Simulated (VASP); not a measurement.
A run of VASP 6.6.1 is set up as follows.

File INCAR:

```
SYSTEM = KF
ALGO = Normal
EDIFF = 1E-6
ENCUT = 600
GGA = PS
GGA_COMPAT = .False.
ISIF = 2
ISMEAR = -1
LASPH = .True.
LCHARG = .True.
LELF = .True.
LREAL = .False.
LVHAR = .True.
LWAVE = .False.
NBANDS = 15
NELM = 120
PREC = Accurate
SIGMA = 0.02
```

The input KPOINTS:

```
k-points
0
Gamma
  6 6 6
  0 0 0
```

POSCAR

```
KF
1.0
    3.7785670000      0.0000000000      0.0000000000
    1.8892835000      3.2723350119      0.0000000000
    1.8892835000      1.0907783373      3.0851870363
K F
1 1
Direct
    0.0000000000      0.0000000000      0.0000000000
    0.5000000000      0.5000000000      0.5000000000
```

Potentials or basis: VASP PAW PBE potentials, release 64 (K_sv, F).

Command:

```bash
$ cat potpaw_PBE.64/K_sv/POTCAR potpaw_PBE.64/F/POTCAR > POTCAR
$ mpirun -np 1 vasp_std > vasp.out
```

Question: What does it give for the band gap on the k mesh?

Answer: 6.03 eV.

Question: What does it give for the pressure?

Answer: -0.6 GPa.

Caveat: the PAW data sets were made with another functional, which shifts forces and pressure a little. As with any semilocal functional, this PBEsol gap is likely too small.

Run time: the PBEsol single point behind this (2 atoms in its input) took 23 s (wall time) on one MPI rank of AMD EPYC 7R43 (Zen 3). The host was shared with other jobs.
